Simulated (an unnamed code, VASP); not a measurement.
## One calculation of MoSe2, two programs

INCAR

```
SYSTEM = MoSe2
ALGO     = Normal         ! electronic algorithm
EDIFF    = 1E-6           ! SCF threshold, eV
ENCUT    = 500            ! plane-wave cutoff, eV
GGA_COMPAT= .False.      
ISIF     = 2              ! what is computed and relaxed
ISMEAR   = 0              ! smearing method
LASPH    = .True.         ! aspherical terms in the spheres
LCHARG   = .False.        ! write CHGCAR
LREAL    = .False.        ! projectors in reciprocal space
LWAVE    = .False.        ! write WAVECAR
NBANDS   = 35             ! bands
NELM     = 120            ! most SCF steps
PREC     = Accurate       ! precision mode
SIGMA    = 0.01           ! smearing width, eV
```

The input KPOINTS:

```
k-points
0
Gamma
  6 6 2
  0 0 0
```

File POSCAR:

```
MoSe2
1.0
    3.1834742685      0.0000000000      0.0000000000
   -1.5917371342      2.7569695888      0.0000000000
    0.0000000000      0.0000000000     12.8627156955
Mo Se
2 4
Direct
    0.3333333333      0.6666666667      0.2500000000
    0.6666666667      0.3333333333      0.7500000000
    0.3333333333      0.6666666667      0.6192463379
    0.6666666667      0.3333333333      0.1192463379
    0.3333333333      0.6666666667      0.8807536621
    0.6666666667      0.3333333333      0.3807536621
```

Input for the unnamed code:

```yaml
crystal:
  lattice:
    - [3.1834742685, 0.0, 0.0]
    - [-1.59173713425, 2.75696958881, 0.0]
    - [0.0, 0.0, 12.86271569546]
  atoms:
    - { symbol: Mo, position: [0.333333333333, 0.666666666667, 0.25] }
    - { symbol: Mo, position: [0.666666666667, 0.333333333333, 0.75] }
    - { symbol: Se, position: [0.333333333333, 0.666666666667, 0.619246337883] }
    - { symbol: Se, position: [0.666666666667, 0.333333333333, 0.119246337883] }
    - { symbol: Se, position: [0.333333333333, 0.666666666667, 0.880753662117] }
    - { symbol: Se, position: [0.666666666667, 0.333333333333, 0.380753662117] }
kpoints:
  mp_grid: { grid: [6, 6, 2] }
scf:
  occupations: { method: fixed }
  convergence: { dr2_threshold: 1.0e-10 }
hamiltonian:
  xc: lda
  pseudopotentials: { kind: all_electron, lapw: { basis_error: 0.0005 } }
output:
  forces: true
  stress: true
  eigenstates:
    kpoints:
      - [0.0, 0.0, 0.0]
      - [-0.369045105, 0.184522552, 2.0e-09]
      - [-0.184522553, -0.184522552, 2.0e-09]
      - [-0.184522553, 0.369045105, 2.0e-09]
      - [0.0, 0.0, -0.5]
      - [-0.5, 0.0, 0.0]
      - [-0.5, 0.5, 0.0]
      - [0.0, -0.5, 0.0]
      - [-0.5, 0.0, -0.5]
      - [-0.5, 0.5, -0.5]
      - [0.0, -0.5, -0.5]
  eigenvalues: true
```

Change from the starting cell: film at in-plane strain -0.02.

Alike in both runs: task single point; functional LDA; k mesh 6 × 6 × 2; no spin polarisation.

```csv
,VASP,unnamed code
version,VASP 6.6.1,unnamed code
potentials or method,"VASP PAW LDA potentials, release 64 (Mo_sv, Se), cutoff 500 eV","all-electron LAPW, scalar-relativistic"
occupations,"gaussian, width 0.01 eV",fixed
```

VASP gave:

- gap on the k mesh at the Fermi level (eV): 0.84
- pressure (GPa): 4.0
- traceless stress, the component that is largest in VASP (GPa): -3.24
- rms of the force components (eV/Å): 0.037

**Question.** Estimate the unnamed code's values.

**Answer.** gap on the k mesh at the Fermi level (eV): 0.85; pressure (GPa): 3.4; traceless stress, the component that is largest in VASP (GPa): -3.37; rms of the force components (eV/Å): 0.002.

LDA's correlation is that of Perdew and Zunger in VASP and of Perdew and Wang (1992) in the unnamed code. Atom by atom the forces differ by 0.036 eV/Å (rms over components). The unnamed code ran all-electron here, and VASP with PAW potentials.

How long it took:

|  | unnamed code | VASP |
| --- | --- | --- |
| wall time | 71 s | not given |
| run on | 1 thread | 1 core |
| processor | Intel Xeon Platinum 8488C (Sapphire Rapids) | Intel Xeon 8259CL |
| launch command | `dft run input.yaml --threads 1 --pin off --max-ram 3072MiB --backend cpu --events-out ev --progress --plain --runs-dir out` | `mpirun -np 1 vasp_std > vasp.out` |

Each run was timed once on a host shared with other jobs, which can slow it. A run may also have computed things that aren't shown. The unnamed code was a development build.
